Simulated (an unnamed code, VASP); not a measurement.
# GaSb in VASP and in the unnamed code

```
Ga Sb
1.0
     0.05093    3.09132    3.09132
     3.09132    0.05093    3.09132
     3.09132    3.09132    0.05093
Ga Sb
1 1
Direct
  0.00115 0.00115 0.00115
  0.24885 0.24885 0.24885
```

Change from the starting cell: strained cell.

Alike in both runs: functional PBEsol; k mesh 12 × 12 × 12; occupations gaussian, width 0.1 eV; no spin polarisation.

The unnamed code relaxed the structure, and its values are those at the end. VASP's run is a single point on that final structure, the one shown.

```csv
,VASP,unnamed code
version,VASP 6.6.1,unnamed code
potentials or method,"VASP PAW PBE potentials, release 64 (Ga_d, Sb)","scalar-relativistic, plane waves, PAW"
plane-wave cutoff (eV),500,420
valence electrons in the cell,18,28
```

|  | VASP | unnamed code | unnamed code less VASP |
| --- | --- | --- | --- |
| gap on the k mesh at the Fermi level (eV) | none | none | - |
| pressure (GPa) | -0.4 | -0.5 | -0.09 |

VASP's potentials were made for PBE, not for PBEsol. A gap of «none» marks a metal or a gap that the smearing closes. VASP's potentials hold 18 valence electrons a cell and the unnamed code's 28, so a difference there can come from the potentials and not from the codes. The unnamed code's warnings: stress scf threshold loose.

Neither program's run includes spin-orbit coupling.

Time and hardware:

- unnamed code: 12 s of wall time on 4 threads of an Intel Xeon Platinum 8559C (Emerald Rapids), started by `dft run input.yaml --threads 4 --pin off --max-ram 10240MiB --backend cpu --events-out ev --progress --plain --runs-dir out`.

Each time is that of a single run on a host shared with other jobs, which can slow it. The unnamed code's time covers its whole relaxation, of 4 steps. The unnamed code was a development build. These times show the scale of the cost.
